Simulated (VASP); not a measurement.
The system is NbTeN.

```
CELL_PARAMETERS angstrom
3.58427 0.00000 0.00000
0.00000 3.58427 0.00000
0.00000 0.00000 9.54610
ATOMIC_POSITIONS crystal
Nb 0.50000 0.00000 0.11438
Nb 0.00000 0.50000 0.88562
Te 0.50000 0.00000 0.69863
Te 0.00000 0.50000 0.30137
N 0.50000 0.50000 0.00000
N 0.00000 0.00000 0.00000
```

Program: VASP 6.6.1. Alike in all runs: task single point; no spin polarisation; cell as given; k mesh 4 × 4 × 2, shifted; smearing gaussian 0.01 eV.

Problem. Order these runs on this cell by their pressure, lowest first.
A. level BLYP; potentials or basis VASP PAW PBE potentials, release 64 (Nb_sv, Te, N); cutoff (eV) 600
B. level RPBE; potentials or basis VASP PAW PBE potentials, release 64 (Nb_sv, Te, N); cutoff (eV) 600
C. level r2SCAN; potentials or basis VASP PAW PBE potentials, release 64 (Nb_sv, Te, N); cutoff (eV) 660
D. level LDA; potentials or basis VASP PAW LDA potentials, release 64 (Nb_sv, Te, N); cutoff (eV) 600

Solution. D (-7.9 GPa), C (-2.6 GPa), B (0.6 GPa), A (4.2 GPa).

Caveats: the PAW data sets were made with another functional, which shifts forces and pressure a little (at least some runs); this functional lacks dispersion, which binds layers or chains, so the pressure and a relaxed spacing across them are unreliable (at least some runs); the cell stands under pressure (at least some runs); the cell stands under tension (at least some runs).

Wall times with 6 atoms in the input: RPBE single point, 36 s; LDA single point, 37 s; BLYP single point, 98 s; r2SCAN single point, 1.9 min. They ran on one MPI rank of Intel Xeon (Emerald Rapids). Launch command: `mpirun -np 1 vasp_std > vasp.out`. This isn't a like-for-like benchmark. The hosts were shared with other jobs, which can slow a run.
